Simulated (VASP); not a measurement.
# Pt (Im-3m) in VASP: further runs

Runs on Pt. Level: LDA. Tasks: single point.

Everything below comes from runs of VASP 6.6.1. Logs are shortened: lines on timing, memory, paths and dates and some standing lists are left out, and cuts for length are marked.

## 1. The cell of the first run

Symmetry: Im-3m, No. 229, cubic system. Conventional cell: a = 3.101 Å, b = 3.101 Å, c = 3.101 Å, α = 90.00°, β = 90.00°, γ = 90.00°. Within 3.5 Å of Pt (site symmetry m-3m) lie 14 Pt at 2.69 to 3.10 Å.

This isn't the form of Pt at room conditions, which is fcc.

## 2. Single point, LDA

Input file INCAR:

```
SYSTEM = Pt
ALGO = Normal ; EDIFF = 1E-6
ENCUT = 500 ; GGA = CA
GGA_COMPAT = .False. ; ISIF = 2
ISMEAR = 0 ; LASPH = .True.
LCHARG = .True. ; LELF = .True.
LREAL = .False. ; LVHAR = .True.
LWAVE = .False. ; NBANDS = 11
NELM = 120 ; PREC = Accurate
SIGMA = 0.1
```

Input file KPOINTS:

```
k-points
0
Gamma
  18 18 18
  0 0 0
```

Input file POSCAR:

```
Pt
1.0
   -1.5505065849      1.5505065849      1.5505065849
    1.5505065849     -1.5505065849      1.5505065849
    1.5505065849      1.5505065849     -1.5505065849
Pt
1
Direct
    0.0000000000      0.0000000000      0.0000000000
```

Potentials or basis: VASP PAW LDA potentials, release 64 (Pt).

Started as:

```
cat potpaw_LDA.64/Pt/POTCAR > POTCAR
mpirun -np 1 vasp_std > vasp.out
```

OUTCAR:

```text
SYSTEM = Pt
   EDIFF = 1E-6
   ENCUT = 500
   GGA = CA
   ISIF = 2
   ISMEAR = 0
   LASPH = .True.
   LREAL = .False.
   NELM = 120
   PREC = Accurate

 ion  position               nearest neighbor table
   1  0.000  0.000  0.000-

  LATTYP: Found a body centered cubic cell.
 ALAT       =     3.1010131698

  Lattice vectors:

 A1 = (  -1.5505065849,   1.5505065849,   1.5505065849)
 A2 = (   1.5505065849,  -1.5505065849,   1.5505065849)
 A3 = (   1.5505065849,   1.5505065849,  -1.5505065849)

Analysis of symmetry for initial positions (statically):
=====================================================================
 Subroutine PRICEL returns:
 Original cell was already a primitive cell.

 Routine SETGRP: Setting up the symmetry group for a
 body centered cubic supercell.

 Subroutine GETGRP returns: Found 48 space group operations
 (whereof 48 operations were pure point group operations)
 out of a pool of 48 trial point group operations.

The static configuration has the point symmetry O_h .

Analysis of symmetry for dynamics (positions and initial velocities):
=====================================================================
 Subroutine PRICEL returns:
 Original cell was already a primitive cell.

 Routine SETGRP: Setting up the symmetry group for a
 body centered cubic supercell.

 Subroutine GETGRP returns: Found 48 space group operations
 (whereof 48 operations were pure point group operations)
 out of a pool of 48 trial point group operations.

The dynamic configuration has the point symmetry O_h .

 Subroutine INISYM returns: Found 48 space group operations
 (whereof 48 operations are pure point group operations),
 and found     1 'primitive' translations

----------------------------------------------------------------------------------------

                                     Primitive cell

  volume of cell :      14.9101

  direct lattice vectors                    reciprocal lattice vectors
    -1.550506585  1.550506585  1.550506585     0.000000000  0.322475251  0.322475251
     1.550506585 -1.550506585  1.550506585     0.322475251  0.000000000  0.322475251
     1.550506585  1.550506585 -1.550506585     0.322475251  0.322475251  0.000000000

  length of vectors
     2.685556183  2.685556183  2.685556183     0.456048873  0.456048873  0.456048873

  position of ions in fractional coordinates (direct lattice)
     0.000000000  0.000000000  0.000000000

  ion indices of the primitive-cell ions
   primitive index   ion index
                 1           1

----------------------------------------------------------------------------------------

 KPOINTS: k-points

Automatic generation of k-mesh.
 Grid dimensions read from file:
 generate k-points for:   18   18   18

 Generating k-lattice:

  Cartesian coordinates                     Fractional coordinates (reciprocal lattice)
     0.000000000  0.017915292  0.017915292     0.055555556  0.000000000  0.000000000
     0.017915292  0.000000000  0.017915292     0.000000000  0.055555556  0.000000000
     0.017915292  0.017915292  0.000000000     0.000000000  0.000000000  0.055555556

  Length of vectors
     0.025336049  0.025336049  0.025336049

  Shift w.r.t. Gamma in fractional coordinates (k-lattice)
     0.000000000  0.000000000  0.000000000

 Subroutine IBZKPT returns following result:
 ===========================================

 Found    195 irreducible k-points:

 Following reciprocal coordinates:
            Coordinates               Weight
  0.000000  0.000000  0.000000      1.000000
  0.055556  0.000000  0.000000     12.000000
  0.111111  0.000000  0.000000     12.000000
  0.166667  0.000000  0.000000     12.000000
  0.222222  0.000000  0.000000     12.000000
  0.277778  0.000000  0.000000     12.000000
[... 16 lines left out ...]
  0.333333  0.111111  0.000000     48.000000
  0.388889  0.111111  0.000000     48.000000
 [... further k-points ...]
   k-points           NKPTS =    195   k-points in BZ     NKDIM =    195   number of bands    NBANDS=     11
   number of dos      NEDOS =    301   number of ions     NIONS =      1
   total plane-waves  NPLWV =   8000
   dimension x,y,z NGX =    20 NGY =   20 NGZ =   20
   dimension x,y,z NGXF=    40 NGYF=   40 NGZF=   40
   ions per type =               1
   NGX,Y,Z   is equivalent  to a cutoff of  12.38, 12.38, 12.38 a.u.
   NGXF,Y,Z  is equivalent  to a cutoff of  24.76, 24.76, 24.76 a.u.
 SYSTEM =  Pt
   PREC   = accura    normal or accurate (medium, high low for compatibility)
   ISTART =      0    job   : 0-new  1-cont  2-samecut
   ICHARG =      2    charge: 1-file 2-atom 10-const
   ISPIN  =      1    spin polarized calculation?
   LNONCOLLINEAR =      F non collinear calculations
   LSORBIT =      F    spin-orbit coupling
   LASPH  =      T    aspherical Exc in radial PAW
   ENCUT  =  500.0 eV  36.75 Ry    6.06 a.u.   4.90  4.90  4.90*2*pi/ulx,y,z
   NELM   =    120;   NELMIN=  2; NELMDL= -5     # of ELM steps
   EDIFF  = 0.1E-05   stopping-criterion for ELM
   LREAL  =      F    real-space projection
   EDIFFG = 0.1E-04   stopping-criterion for IOM
   NSW    =      0    number of steps for IOM
   IBRION =     -1    ionic relax: 0-MD 1-quasi-New 2-CG
   NFREE  =      0    steps in history (QN), initial steepest desc. (CG)
   ISIF   =      2    stress and relaxation
   ISYM   =      2    0-nonsym 1-usesym 2-fastsym
   POTIM  = 0.5000    time-step for ionic-motion
   TEBEG  =    0.0;   TEEND  =   0.0 temperature during run
   PSTRESS=    0.0 pullay stress
   NELECT =      10.0000    total number of electrons
   NUPDOWN=      -1.0000    fix difference up-down
   EMIN   =  10.00;   EMAX   =-10.00  energy-range for DOS
   EFERMI =   0.00;   METHOD = LEGACY
   ISMEAR =     0;   SIGMA  =   0.10  broadening in eV -4-tet -1-fermi 0-gaus
   EFERMI_NEDOS =   21; number of points for ismear=-14 and -15
   IALGO  =     38    algorithm
   IMIX   =      4    mixing-type and parameters
     AMIX     =   0.40;   BMIX     =  1.00
     AMIX_MAG =   1.60;   BMIX_MAG =  1.00
  volume/ion in A,a.u.               =      14.91       100.62
  Fermi-wavevector in a.u.,A,eV,Ry     =   1.433006  2.707988 27.939632  2.053505
  Thomas-Fermi vector in A             =   2.552571
   LORBIT       =      0    0 simple, 1 ext, 2 COOP (PROOUT), +10 PAW based schemes
   GGA     = CA    functional components
   LHFCALC =     F    Hartree Fock is set to
   AEXX    =    0.0000 exact exchange contribution
   IVDW    =     0    specifies the selected vdW correction
   LEPSILON=     F    determine dielectric tensor
   LRPA    =     F    only Hartree local field effects (RPA)
 non-spin polarized calculation
 Gauss-broadening in eV      SIGMA  =   0.10
  energy-cutoff  :      500.00
  volume of cell :       14.91
 maximum number of plane-waves:       394
   NGX =  9   NGY =  9   NGZ =  9

 number of electron      10.0000001 magnetization

 Free energy of the ion-electron system (eV)
  ---------------------------------------------------
  ext. energy  EPLUGINS =         0.00000000
  ---------------------------------------------------
  free energy    TOTEN  =        -7.39569878 eV

  energy without entropy =       -7.39284674  energy(sigma->0) =       -7.39427276

 E-fermi :  11.1734     XC(G=0): -13.7489

 val. band max:       11.1590950106   @ k =  -0.3889   0.3889   0.2222
 cond. band min:      11.1970610467   @ k =  -0.3889   0.5000   0.0556
 fundamental gap:      0.0379660361
 Fermi energy:        11.1734257208

 k-point     1 :       0.0000    0.0000    0.0000
  band No.  band energies     occupation
      1       0.9985      2.00000
      2       7.2940      2.00000
      3       7.2940      2.00000
      4       7.2940      2.00000
      5      10.0592      2.00000
      6      10.0592      2.00000
      7      28.1675      0.00000
      8      28.1675      0.00000
      9      28.1675      0.00000
     10      39.0173      0.00000
     11      39.0173      0.00000

 k-point     2 :       0.0556    0.0000    0.0000
  band No.  band energies     occupation
      1       1.1320      2.00000
      2       7.2390      2.00000
      3       7.2936      2.00000
      4       7.4038      2.00000
      5       9.9852      2.00000
      6      10.0627      2.00000
      7      28.2396      0.00000
      8      28.3113      0.00000
      9      28.3691      0.00000
     10      37.1335      0.00000
     11      37.7775      0.00000

 k-point     3 :       0.1111    0.0000    0.0000
  band No.  band energies     occupation
      1       1.5208      2.00000
      2       7.0841      2.00000
      3       7.2846      2.00000
      4       7.7287      2.00000
      5       9.8083      2.00000
      6      10.0751      2.00000
      7      28.3730      0.00000
      8      28.5856      0.00000
      9      28.9600      0.00000
     10      35.3734      0.00000
     11      35.9065      0.00000

 k-point     4 :       0.1667    0.0000    0.0000
  band No.  band energies     occupation
      1       2.1231      2.00000
      2       6.8560      2.00000
      3       7.2589      2.00000
      4       8.2536      2.00000
      5       9.6359      2.00000
      6      10.1014      2.00000
      7      28.2956      0.00000
      8      28.4271      0.00000
      9      29.9010      0.00000
     10      34.3542      0.00000
     11      34.4577      0.00000

 k-point     5 :       0.2222    0.0000    0.0000
  band No.  band energies     occupation
      1       2.8450      2.00000
      2       6.5896      2.00000
      3       7.2687      2.00000
      4       8.9506      2.00000
      5       9.5644      2.00000
      6      10.1459      2.00000
      7      27.1549      0.00000
      8      27.7232      0.00000
      9      31.1318      0.00000
     10      34.1727      0.00000
     11      34.3909      0.00000
[... 211 lines left out ...]
 k-point    21 :       0.2222    0.1111    0.0000
  band No.  band energies     occupation
      1       3.8512      2.00000
      2       6.3909      2.00000
      3       7.0336      2.00000
      4       9.4380      2.00000
      5      10.2593      2.00000
      6      10.4701      2.00000
      7      24.9455      0.00000
      8      26.8609      0.00000
      9      30.0422      0.00000
     10      31.7324      0.00000
     11      35.8697      0.00000

 k-point    22 :       0.2778    0.1111    0.0000
  band No.  band energies     occupation
      1       4.2459      2.00000
      2       6.1600      2.00000
      3       7.5269      2.00000
      4       9.5878      2.00000
      5      10.4072      2.00000
      6      11.4214      0.00045
      7      22.6400      0.00000
      8      25.9127      0.00000
      9      28.8206      0.00000
     10      32.9961      0.00000
     11      36.7529      0.00000

 k-point    23 :       0.3333    0.1111    0.0000
  band No.  band energies     occupation
      1       4.3431      2.00000
      2       5.9845      2.00000
      3       8.3080      2.00000
      4       9.7703      2.00000
      5      10.5405      2.00000
      6      12.4671      0.00000
      7      20.4187      0.00000
      8      25.1262      0.00000
      9      27.6994      0.00000
     10      34.2258      0.00000
     11      36.4916      0.00000

 k-point    24 :       0.3889    0.1111    0.0000
  band No.  band energies     occupation
      1       4.3197      2.00000
      2       5.8757      2.00000
      3       8.9885      2.00000
      4       9.8372      2.00000
      5      10.8224      2.00000
      6      13.4316      0.00000
      7      18.5678      0.00000
      8      24.6023      0.00000
      9      26.8945      0.00000
     10      35.0281      0.00000
     11      36.1225      0.00000

 [... further k-points ...]
[... 5 lines left out ...]
  --------------------------------------------------------------------------------------
  -------------------------------------------------------------------------------------
  Total        0.0721151      0.0721151      0.0721151      0.0000000      0.0000000     -0.0000000
  in kB        7.7491865      7.7491865      7.7491865      0.0000000      0.0000000     -0.0000000
  external PRESSURE =       7.7491865 kB  Pullay stress =       0.0000000 kB

 VOLUME and BASIS-vectors are now :
 -----------------------------------------------------------------------------
  energy-cutoff  :      500.00
  volume of cell :       14.91
      direct lattice vectors                 reciprocal lattice vectors
    -1.550506585  1.550506585  1.550506585     0.000000000  0.322475251  0.322475251
     1.550506585 -1.550506585  1.550506585     0.322475251  0.000000000  0.322475251
     1.550506585  1.550506585 -1.550506585     0.322475251  0.322475251  0.000000000

 POSITION                                       TOTAL-FORCE (eV/Angst)
 -----------------------------------------------------------------------------------
      0.00000      0.00000      0.00000         0.000000     -0.000000      0.000000
 -----------------------------------------------------------------------------------
    total drift:                                0.000000     -0.000000      0.000000

  FREE ENERGIE OF THE ION-ELECTRON SYSTEM (eV)
  ---------------------------------------------------
  free  energy   TOTEN  =        -7.3956987776 eV

  energy  without entropy=       -7.3928467376  energy(sigma->0) =       -7.39427276
```

Wall time 17 s (1 thread of Intel Xeon (Emerald Rapids), shared host); peak memory 0.14 GiB.

What came out:

| Quantity | Value |
| --- | --- |
| Free energy | -7.3957 eV |
| Pressure | 0.8 GPa |
| Band gap on the k mesh | zero (bands 5 and 6 overlap by 2.32 eV) |

Levels at points of the mesh, in eV from the Fermi level:
| k point | band 1 | band 2 | band 3 | band 4 | band 5 | band 6 | band 7 | band 8 | band 9 | band 10 |
| --- | --- | --- | --- | --- | --- | --- | --- | --- | --- | --- |
| (0.00, 0.00, 0.00) | -10.17 | -3.88 | -3.88 | -3.88 | -1.11 | -1.11 | 16.99 | 16.99 | 16.99 | 27.84 |
| (0.50, 0.00, 0.00) | -7.21 | -5.44 | -1.31 | -0.74 | 0.03 | 1.13 | 6.76 | 13.19 | 16.23 | 24.20 |
| (0.50, 0.50, 0.50) | -6.71 | -6.71 | 0.55 | 0.55 | 0.55 | 7.72 | 7.72 | 7.72 | 13.56 | 19.93 |

Caveat: spin-orbit coupling is left out, which moves the levels of the heavy elements.

## 3. Single point, LDA

This run uses another cell than the first one, of 15.10 Å³/atom.

Input file INCAR:

```
SYSTEM = Pt
PREC = Accurate
ENCUT = 500
EDIFF = 1E-6
ISMEAR = 0
SIGMA = 0.1
LREAL = .FALSE.
LASPH = .TRUE.
NELM = 120
ALGO = Normal
ISIF = 2
LWAVE = .FALSE.
LCHARG = .FALSE.
GGA = CA
NBANDS = 11
GGA_COMPAT = .FALSE.
```

Input file KPOINTS:

```
Automatic mesh
0
G
  8 8 8
  0 0 0
```

Input file POSCAR:

```
Pt
1.0
   -1.5570610896      1.5570610896      1.5570610896
    1.5570610896     -1.5570610896      1.5570610896
    1.5570610896      1.5570610896     -1.5570610896
Pt
1
Direct
    0.0000000000      0.0000000000      0.0000000000
```

Potentials or basis: VASP PAW LDA potentials, release 64 (Pt).

Started as:

```
cat potpaw_LDA.64/Pt/POTCAR > POTCAR
mpirun -np 1 vasp_std > vasp.out
```

Run time: 3.4 s. Hardware: 1 thread of Intel Xeon (Emerald Rapids), shared host; peak memory 0.12 GiB.

Results (log left out):

```yaml
Free_energy: -7.3193 eV
Pressure: -1.2 GPa
Band_gap_on_the_k_mesh: zero (bands 5 and 6 overlap by 2.12 eV)
```

Levels at points of the mesh, in eV from the Fermi level:
```tsv
k point	band 2	band 3	band 4	band 5	band 6	band 7	band 8	band 9
(0.00, 0.00, 0.00)	-3.81	-3.81	-3.81	-1.10	-1.10	16.98	16.98	16.98
(0.50, 0.00, 0.00)	-5.34	-1.29	-0.74	0.05	1.11	6.63	13.17	16.10
(0.50, 0.50, 0.50)	-6.59	0.53	0.53	0.53	7.67	7.67	7.67	13.35
```

Caveat: spin-orbit coupling is left out, which moves the levels of the heavy elements.

The gap in the log of VASP goes by the Fermi energy; the results here count the filled bands.